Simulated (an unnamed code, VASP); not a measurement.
Sc2Si3 in VASP and in the unnamed code

```
CELL_PARAMETERS angstrom
3.74593 0.00000 0.00000
-1.87296 3.24407 0.00000
0.00000 0.00000 7.97643
ATOMIC_POSITIONS crystal
Sc 0.33333 0.66667 0.19931
Sc 0.66667 0.33333 0.80069
Si 0.00000 0.00000 0.00000
Si 0.33333 0.66667 0.56528
Si 0.66667 0.33333 0.43472
```

Alike in both runs: functional PBE; k mesh 12 × 12 × 6; occupations gaussian, width 0.1 eV; no spin polarisation.

The unnamed code relaxed the structure, and its values are those at the end. VASP's run is a single point on that final structure, the one shown.

|  | VASP | unnamed code |
| --- | --- | --- |
| version | VASP 6.6.1 | unnamed code |
| potentials or method | VASP PAW PBE potentials, release 64 (Sc_sv, Si) | scalar-relativistic, plane waves, PAW |
| plane-wave cutoff (eV) | 520 | 420 |
| valence electrons in the cell | 34 | 34 |

The unnamed code gave:

```
gap on the k mesh at the Fermi level (eV) : none
pressure (GPa)                            : 0.0
rms of the force components (eV/Å)        : 0.000
```

What did VASP give for the same quantities?

gap on the k mesh at the Fermi level (eV): none; pressure (GPa): 0.0; rms of the force components (eV/Å): 0.005.

A gap of «none» marks a metal or a gap that the smearing closes. With one functional, cell and mesh, what is left measures potentials, basis and numerics.

Run times:

|  | VASP | unnamed code |
| --- | --- | --- |
| wall time | not given | 53 s |
| run on | 1 core | 1 thread |
| processor | AMD EPYC 9R45 (Zen 5) | Intel Xeon 6975P-C (Granite Rapids) |
| launch command | `mpirun -np 1 vasp_std > vasp.out` | `dft run input.yaml --threads 1 --pin off --max-ram 2560MiB --backend cpu --events-out ev --progress --plain --runs-dir out` |

Each time is that of a single run on a shared host, so it is rough. The unnamed code's time covers its whole relaxation, of 5 steps. The unnamed code was a development build. These times show the scale of the cost.
